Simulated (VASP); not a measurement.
# SnGeSe3 (R3c) in VASP: single point with PBE

Aim: the single point of SnGeSe3 with PBE.

All numbers are computed with VASP 6.6.1; they aren't measurements. Logs are shortened: lines on timing, memory, paths and dates and some standing lists are left out, and cuts for length are marked.

### 1 The cell of the first run

The structure is trigonal, space group R3c (No. 161). The conventional cell has a = 7.044 Å, b = 7.044 Å, c = 18.820 Å, α = 90.00°, β = 90.00°, γ = 120.00°. Sn (site symmetry 3) has 6 Se at 2.70 to 2.90 Å within 3.6 Å. Ge (site symmetry 3) has 6 Se at 2.66 to 2.93 Å within 3.5 Å. Se (site symmetry 1) has 2 Ge at 2.66 to 2.93 Å and 2 Sn at 2.70 to 2.90 Å and 2 Se at 3.51 Å within 3.6 Å.

### 2 Single point, PBE

INCAR

```
  ALGO = Normal
  EDIFF = 1E-6
  ENCUT = 500
  GGA = PE
  GGA_COMPAT = F
  ISIF = 2
  ISMEAR = 0
  LASPH = T
  LCHARG = T
  LELF = T
  LREAL = F
  LVHAR = T
  LWAVE = F
  NBANDS = 57
  NELM = 120
  PREC = Accurate
  SIGMA = 0.15
```

KPOINTS

```
k-points
0
Gamma
  2 2 2
```

POSCAR

```
SnGeSe3
1.0
    3.5220686539      2.0334672872      6.2732751292
   -3.5220686539      2.0334672872      6.2732751292
    0.0000000000     -4.0669345691      6.2732751309
Sn Ge Se
2 2 6
Direct
    0.2124776762      0.2124776762      0.2124776762
    0.7124776762      0.7124776762      0.7124776762
    0.0108807571      0.0108807571      0.0108807571
    0.5108807571      0.5108807571      0.5108807571
    0.3194692996      0.5939097086      0.8942625586
    0.5939097086      0.8942625586      0.3194692996
    0.8942625586      0.3194692996      0.5939097086
    0.3942625586      0.0939097086      0.8194692996
    0.0939097086      0.8194692996      0.3942625586
    0.8194692996      0.3942625586      0.0939097086
```

Potentials or basis: VASP PAW PBE potentials, release 64 (Sn_d, Ge_d, Se).

Run with:

```
$ cat potpaw_PBE.64/Sn_d/POTCAR potpaw_PBE.64/Ge_d/POTCAR potpaw_PBE.64/Se/POTCAR > POTCAR
$ mpirun -np 1 vasp_std > vasp.out
```

OUTCAR:

```text
EDIFF = 1E-6
   ENCUT = 500
   GGA = PE
   ISIF = 2
   ISMEAR = 0
   LASPH = T
   LREAL = F
   NELM = 120
   PREC = Accurate

 ion  position               nearest neighbor table
   1  0.212  0.212  0.212-   7 2.70   6 2.70   5 2.70   8 2.90  10 2.90   9 2.90
   2  0.712  0.712  0.712-  10 2.70   8 2.70   9 2.70   6 2.90   7 2.90   5 2.90
   3  0.011  0.011  0.011-   9 2.66  10 2.66   8 2.66
   4  0.511  0.511  0.511-   5 2.66   7 2.66   6 2.66
   5  0.319  0.594  0.894-   4 2.66   1 2.70   2 2.90
   6  0.594  0.894  0.319-   4 2.66   1 2.70   2 2.90
   7  0.894  0.319  0.594-   4 2.66   1 2.70   2 2.90
   8  0.394  0.094  0.819-   3 2.66   2 2.70   1 2.90
   9  0.094  0.819  0.394-   3 2.66   2 2.70   1 2.90
  10  0.819  0.394  0.094-   3 2.66   2 2.70   1 2.90

  LATTYP: Found a trigonal (rhomboedric) cell.
 ALAT       =     7.4762248266
 COS(alpha) =     0.5561247562

  Lattice vectors:

 A1 = (   3.5220686539,   2.0334672872,   6.2732751292)
 A2 = (  -3.5220686539,   2.0334672872,   6.2732751292)
 A3 = (   0.0000000000,  -4.0669345691,   6.2732751309)

Analysis of symmetry for initial positions (statically):
=====================================================================
 Subroutine PRICEL returns:
 Original cell was already a primitive cell.

 Routine SETGRP: Setting up the symmetry group for a
 trigonal (rhombohedral) supercell.

 Subroutine GETGRP returns: Found  6 space group operations
 (whereof  3 operations were pure point group operations)
 out of a pool of 12 trial point group operations.

The static configuration has the point symmetry C_3 .
 The point group associated with its full space group is C_3v.

Analysis of symmetry for dynamics (positions and initial velocities):
=====================================================================
 Subroutine PRICEL returns:
 Original cell was already a primitive cell.

 Routine SETGRP: Setting up the symmetry group for a
 trigonal (rhombohedral) supercell.

 Subroutine GETGRP returns: Found  6 space group operations
 (whereof  3 operations were pure point group operations)
 out of a pool of 12 trial point group operations.

The dynamic configuration has the point symmetry C_3 .
 The point group associated with its full space group is C_3v.

 Subroutine INISYM returns: Found  6 space group operations
 (whereof  3 operations are pure point group operations),
 and found     1 'primitive' translations

----------------------------------------------------------------------------------------

                                     Primitive cell

  volume of cell :     269.5756

  direct lattice vectors                    reciprocal lattice vectors
     3.522068654  2.033467287  6.273275129     0.141962025  0.081961814  0.053135456
    -3.522068654  2.033467287  6.273275129    -0.141962025  0.081961814  0.053135456
     0.000000000 -4.066934569  6.273275131     0.000000000 -0.163923627  0.053135456

  length of vectors
     7.476224827  7.476224827  7.476224827     0.172320435  0.172320435  0.172320435

  position of ions in fractional coordinates (direct lattice)
     0.212477676  0.212477676  0.212477676
     0.712477676  0.712477676  0.712477676
     0.010880757  0.010880757  0.010880757
     0.510880757  0.510880757  0.510880757
     0.319469300  0.593909709  0.894262559
     0.593909709  0.894262559  0.319469300
     0.894262559  0.319469300  0.593909709
     0.394262559  0.093909709  0.819469300
     0.093909709  0.819469300  0.394262559
     0.819469300  0.394262559  0.093909709

  ion indices of the primitive-cell ions
   primitive index   ion index
                 1           1
                 2           2
                 3           3
                 4           4
                 5           5
                 6           6
                 7           7
                 8           8
                 9           9
                10          10

----------------------------------------------------------------------------------------

 KPOINTS: k-points

Automatic generation of k-mesh.
 Grid dimensions read from file:
 generate k-points for:    2    2    2

 Generating k-lattice:

  Cartesian coordinates                     Fractional coordinates (reciprocal lattice)
     0.070981013  0.040980907  0.026567728     0.500000000 -0.000000000  0.000000000
    -0.070981013  0.040980907  0.026567728    -0.000000000  0.500000000  0.000000000
     0.000000000 -0.081961814  0.026567728     0.000000000  0.000000000  0.500000000

  Length of vectors
     0.086160217  0.086160217  0.086160217

  Shift w.r.t. Gamma in fractional coordinates (k-lattice)
     0.000000000  0.000000000  0.000000000

 Subroutine IBZKPT returns following result:
 ===========================================

 Found      4 irreducible k-points:

 Following reciprocal coordinates:
            Coordinates               Weight
  0.000000  0.000000  0.000000      1.000000
  0.500000  0.000000  0.000000      3.000000
  0.500000  0.500000  0.000000      3.000000
  0.500000  0.500000  0.500000      1.000000
   k-points           NKPTS =      4   k-points in BZ     NKDIM =      4   number of bands    NBANDS=     57
   number of dos      NEDOS =    301   number of ions     NIONS =     10
   total plane-waves  NPLWV = 175616
   dimension x,y,z NGX =    56 NGY =   56 NGZ =   56
   dimension x,y,z NGXF=   112 NGYF=  112 NGZF=  112
   ions per type =               2   2   6
   NGX,Y,Z   is equivalent  to a cutoff of  12.45, 12.45, 12.45 a.u.
   NGXF,Y,Z  is equivalent  to a cutoff of  24.91, 24.91, 24.91 a.u.
 SYSTEM =  unknown system
   PREC   = accura    normal or accurate (medium, high low for compatibility)
   ISTART =      0    job   : 0-new  1-cont  2-samecut
   ICHARG =      2    charge: 1-file 2-atom 10-const
   ISPIN  =      1    spin polarized calculation?
   LNONCOLLINEAR =      F non collinear calculations
   LSORBIT =      F    spin-orbit coupling
   LASPH  =      T    aspherical Exc in radial PAW
   ENCUT  =  500.0 eV  36.75 Ry    6.06 a.u.  13.63 13.63 13.63*2*pi/ulx,y,z
   NELM   =    120;   NELMIN=  2; NELMDL= -5     # of ELM steps
   EDIFF  = 0.1E-05   stopping-criterion for ELM
   LREAL  =      F    real-space projection
   EDIFFG = 0.1E-04   stopping-criterion for IOM
   NSW    =      0    number of steps for IOM
   IBRION =     -1    ionic relax: 0-MD 1-quasi-New 2-CG
   NFREE  =      0    steps in history (QN), initial steepest desc. (CG)
   ISIF   =      2    stress and relaxation
   ISYM   =      2    0-nonsym 1-usesym 2-fastsym
   POTIM  = 0.5000    time-step for ionic-motion
   TEBEG  =    0.0;   TEEND  =   0.0 temperature during run
   PSTRESS=    0.0 pullay stress
   NELECT =      92.0000    total number of electrons
   NUPDOWN=      -1.0000    fix difference up-down
   EMIN   =  10.00;   EMAX   =-10.00  energy-range for DOS
   EFERMI =   0.00;   METHOD = LEGACY
   ISMEAR =     0;   SIGMA  =   0.15  broadening in eV -4-tet -1-fermi 0-gaus
   EFERMI_NEDOS =   21; number of points for ismear=-14 and -15
   IALGO  =     38    algorithm
   IMIX   =      4    mixing-type and parameters
     AMIX     =   0.40;   BMIX     =  1.00
     AMIX_MAG =   1.60;   BMIX_MAG =  1.00
  volume/ion in A,a.u.               =      26.96       181.92
  Fermi-wavevector in a.u.,A,eV,Ry     =   1.144047  2.161936 17.807901  1.308844
  Thomas-Fermi vector in A             =   2.280740
   LORBIT       =      0    0 simple, 1 ext, 2 COOP (PROOUT), +10 PAW based schemes
   GGA     = PE    functional components
   LHFCALC =     F    Hartree Fock is set to
   AEXX    =    0.0000 exact exchange contribution
   IVDW    =     0    specifies the selected vdW correction
   LEPSILON=     F    determine dielectric tensor
   LRPA    =     F    only Hartree local field effects (RPA)
 non-spin polarized calculation
 Gauss-broadening in eV      SIGMA  =   0.15
  energy-cutoff  :      500.00
  volume of cell :      269.58
 maximum number of plane-waves:      6878
 NGX is ok and might be reduce to    56
   NGX = 27   NGY = 27   NGZ = 27

 number of electron      92.0000015 magnetization

 Free energy of the ion-electron system (eV)
  ---------------------------------------------------
  ext. energy  EPLUGINS =         0.00000000
  ---------------------------------------------------
  free energy    TOTEN  =       -39.82100892 eV

  energy without entropy =      -39.81783733  energy(sigma->0) =      -39.81942313

 E-fermi :   3.8001     XC(G=0):  -9.1759

 val. band max:        3.5852736618   @ k =   0.0000   0.0000   0.0000
 cond. band min:       4.0845351740   @ k =   0.5000   0.0000   0.0000
 fundamental gap:      0.4992615122
 Fermi energy:         3.8001118428

 k-point     1 :       0.0000    0.0000    0.0000
  band No.  band energies     occupation
      1     -20.6220      2.00000
      2     -20.6220      2.00000
      3     -20.6208      2.00000
      4     -20.6208      2.00000
      5     -20.6091      2.00000
      6     -20.6091      2.00000
[... 49 lines left out ...]
     56       8.4436      0.00000
     57       8.4436      0.00000

 k-point     2 :       0.5000    0.0000    0.0000
  band No.  band energies     occupation
      1     -20.6214      2.00000
      2     -20.6214      2.00000
      3     -20.6214      2.00000
      4     -20.6214      2.00000
      5     -20.6088      2.00000
      6     -20.6088      2.00000
[... 49 lines left out ...]
     56       7.7301      0.00000
     57       8.5707      0.00000

 k-point     3 :       0.5000    0.5000    0.0000
  band No.  band energies     occupation
      1     -20.6220      2.00000
      2     -20.6216      2.00000
      3     -20.6212      2.00000
      4     -20.6208      2.00000
      5     -20.6091      2.00000
      6     -20.6089      2.00000
[... 49 lines left out ...]
     56       8.5943      0.00000
     57       8.8936      0.00000

 k-point     4 :       0.5000    0.5000    0.5000
  band No.  band energies     occupation
      1     -20.6214      2.00000
      2     -20.6214      2.00000
      3     -20.6214      2.00000
      4     -20.6214      2.00000
      5     -20.6087      2.00000
      6     -20.6087      2.00000
[... 49 lines left out ...]
     56       8.3304      0.00000
     57       8.3304      0.00000

------------------------ aborting loop because EDIFF is reached ----------------------------------------

  FORCE on cell =-STRESS in cart. coord.  units (eV):
  Direction    XX          YY          ZZ          XY          YZ          ZX
  --------------------------------------------------------------------------------------
  -------------------------------------------------------------------------------------
  Total        0.6472634      0.6472634      0.9831727      0.0000000      0.0000000      0.0000000
  in kB        3.8469015      3.8469015      5.8433216      0.0000000      0.0000000      0.0000000
  external PRESSURE =       4.5123749 kB  Pullay stress =       0.0000000 kB

 VOLUME and BASIS-vectors are now :
 -----------------------------------------------------------------------------
  energy-cutoff  :      500.00
  volume of cell :      269.58
      direct lattice vectors                 reciprocal lattice vectors
     3.522068654  2.033467287  6.273275129     0.141962025  0.081961814  0.053135456
    -3.522068654  2.033467287  6.273275129    -0.141962025  0.081961814  0.053135456
     0.000000000 -4.066934569  6.273275131     0.000000000 -0.163923627  0.053135456

 POSITION                                       TOTAL-FORCE (eV/Angst)
 -----------------------------------------------------------------------------------
      0.00000      0.00000      3.99879         0.000000     -0.000000     -0.009333
      0.00000      0.00000     13.40871         0.000000     -0.000000     -0.009333
      0.00000      0.00000      0.20477         0.000000     -0.000000     -0.066012
      0.00000      0.00000      9.61469         0.000000     -0.000000     -0.066012
     -0.96660     -1.77958     11.33983         0.060772      0.028965      0.025115
     -1.05786      1.72689     11.33983        -0.005302     -0.067113      0.025115
      2.02446      0.05269     11.33983        -0.055470      0.038148      0.025115
      1.05786     -2.34005      8.20320         0.005302     -0.067113      0.025115
     -2.55547      0.25389      8.20320        -0.060772      0.028965      0.025115
      1.49761      2.08616      8.20320         0.055470      0.038148      0.025115
 -----------------------------------------------------------------------------------
    total drift:                               -0.000000      0.000000     -0.002149

  FREE ENERGIE OF THE ION-ELECTRON SYSTEM (eV)
  ---------------------------------------------------
  free  energy   TOTEN  =       -39.8210089185 eV

  energy  without entropy=      -39.8178373336  energy(sigma->0) =      -39.81942313
```

It took 1.9 min on 1 thread of Intel Xeon 8481C, shared host; peak memory 0.43 GiB.

What came out:

| Quantity | Value |
| --- | --- |
| Free energy | -39.8210 eV |
| Pressure | 0.5 GPa |
| Largest force | 0.072 eV/Å |
| Band gap on the k mesh | 0.50 eV (least direct gap 0.70 eV) |

Forces on the atoms (eV/Å):
```
Sn   0.000  0.000 -0.009
Sn   0.000  0.000 -0.009
Ge   0.000  0.000 -0.066
Ge   0.000  0.000 -0.066
Se   0.061  0.029  0.025
Se  -0.005 -0.067  0.025
Se  -0.055  0.038  0.025
Se   0.005 -0.067  0.025
Se  -0.061  0.029  0.025
Se   0.055  0.038  0.025
```

Levels at points of the mesh, in eV from the valence-band top:
| k point | band 44 | band 45 | band 46 | band 47 | band 48 | band 49 |
| --- | --- | --- | --- | --- | --- | --- |
| (0.00, 0.00, 0.00) | -0.82 | -0.82 | 0.00 | 0.70 | 1.64 | 2.35 |
| (0.50, 0.00, 0.00) | -0.97 | -0.23 | -0.23 | 0.50 | 0.50 | 3.09 |
| (0.50, 0.50, 0.00) | -0.86 | -0.52 | -0.16 | 0.66 | 0.98 | 2.20 |
| (0.50, 0.50, 0.50) | -0.95 | -0.68 | -0.68 | 0.71 | 0.71 | 2.95 |

Caveat: the k points lie up to 0.54 Å⁻¹ apart; semilocal functionals underestimate gaps, and a narrow one can read as zero; spin-orbit coupling is left out, which moves the levels of the heavy elements.
